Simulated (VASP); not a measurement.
Write the native input for VASP 6.6.1 that does the following.

```
Task                   : relaxation of the atoms
Functional             : LDA
Potentials or basis    : VASP PAW LDA potentials, release 64 (C)
Cutoff                 : 520 eV
k mesh                 : 9 × 9 × 9
Occupations            : gaussian, width 0.02 eV
Spin                   : no spin polarisation
Dipole correction      : no
Further INCAR settings : ALGO = Normal; EDIFF = 1e-07; IBRION = 2; EDIFFG = -0.002; NSW = 60
```

The structure of C lies in POSCAR:

```
C
1.0
   -0.0126259390      1.7707789792      1.7707789792
    1.7707789792     -0.0126259390      1.7707789792
    1.7707789792      1.7707789792     -0.0126259390
C
2
Direct
    0.0000388665      0.0000388665      0.0000388665
    0.2499611335      0.2499611335      0.2499611335
```

This cell differs from its parent crystal: strained cell.

These files were run (other wordings do the same):

INCAR

```
ALGO = Normal ; EDIFF = 1E-7
EDIFFG = -0.002 ; ENCUT = 520
GGA = CA ; GGA_COMPAT = False
IBRION = 2 ; ISIF = 2
ISMEAR = 0 ; LASPH = True
LCHARG = False ; LREAL = False
LWAVE = False ; NELM = 120
NELMIN = 4 ; NSW = 60
PREC = Accurate ; SIGMA = 0.02
```

KPOINTS

```
k-points
0
Gamma
  9 9 9
```

Potentials or basis: VASP PAW LDA potentials, release 64 (C).

Launch:

```bash
$ cat potpaw_LDA.64/C/POTCAR > POTCAR
$ mpirun -np 1 vasp_std > vasp.out
```

It gave:

```json
{
  "Energy gained by relaxing": "0.0 meV/atom",
  "Ionic steps": "3",
  "Pressure after relaxing": "-7.0 GPa",
  "Band gap on the k mesh": "4.12 eV (least direct gap 5.45 eV)"
}
```

Caveat: the cell differs from its parent crystal (strained cell).

It took 12 s on 1 thread of Intel Xeon 8481C, on a shared host, peak memory 0.11 GiB.
